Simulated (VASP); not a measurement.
A run of VASP 6.6.1 is set up as follows.

INCAR

```
PREC = Accurate ; ENCUT = 600
EDIFF = 1E-8 ; ISMEAR = -1
SIGMA = 0.05 ; LREAL = False
LASPH = True ; NELM = 150
ALGO = Fast ; ISIF = 3
LWAVE = False ; LCHARG = False
ISPIN = 2 ; MAGMOM = 2
LORBIT = 11 ; LMAXMIX = 4
GGA = CA ; IBRION = 6
NFREE = 2 ; POTIM = 0.015
NSW = 1
```

Contents of KPOINTS:

```
regular mesh
0
Gamma
  9 9 9
```

POSCAR

```
V
1.0
   -1.5143500000      1.5143500000      1.5143500000
    1.5143500000     -1.5143500000      1.5143500000
    1.5143500000      1.5143500000     -1.5143500000
V
1
Direct
    0.0000000000      0.0000000000      0.0000000000
```

Potentials or basis: VASP PAW LDA potentials, release 64 (V_sv).

The run is started by

```bash
$ cat potpaw_LDA.64/V_sv/POTCAR > POTCAR
$ mpirun -np 1 vasp_std > vasp.out
```

(1) What does it give for the elastic constants C11, C12, C44?

(2) Predict the Voigt bulk modulus.

(3) Estimate the net moment.

Results:

(1) 168, 110, -48 GPa.

(2) 130 GPa.

(3) 0.00 μB per cell.

On the elastic constants: the cell is under a tension of 17.9 GPa (a pressure of −17.9 GPa), the mean of the first three numbers on the first "in kB" line of OUTCAR. By convention, VASP's IBRION = 6 tables give the curvature of the energy in logarithmic strain, while the moduli and stability follow from the slopes of stress against strain. In a stressed cell the two differ by the pressure in the nine constants of the upper-left block (C11, C12, …, C33). So 17.9 GPa was taken from those nine, and the others, such as C44, are unchanged. That makes C11 168 GPa in place of 186, and the Voigt bulk modulus 130 GPa in place of 148.

Caveat: the cell is under stress, which shifts elastic constants; the elastic tensor has a negative eigenvalue, so either the cell is unstable as it stands or the mesh is too thin; the moments typed at the start vanished in this run.

Cost: the LDA elastic-constant run behind this needed 12 min on one MPI rank of Intel Xeon 8259CL. The host was shared, so the time is rough.
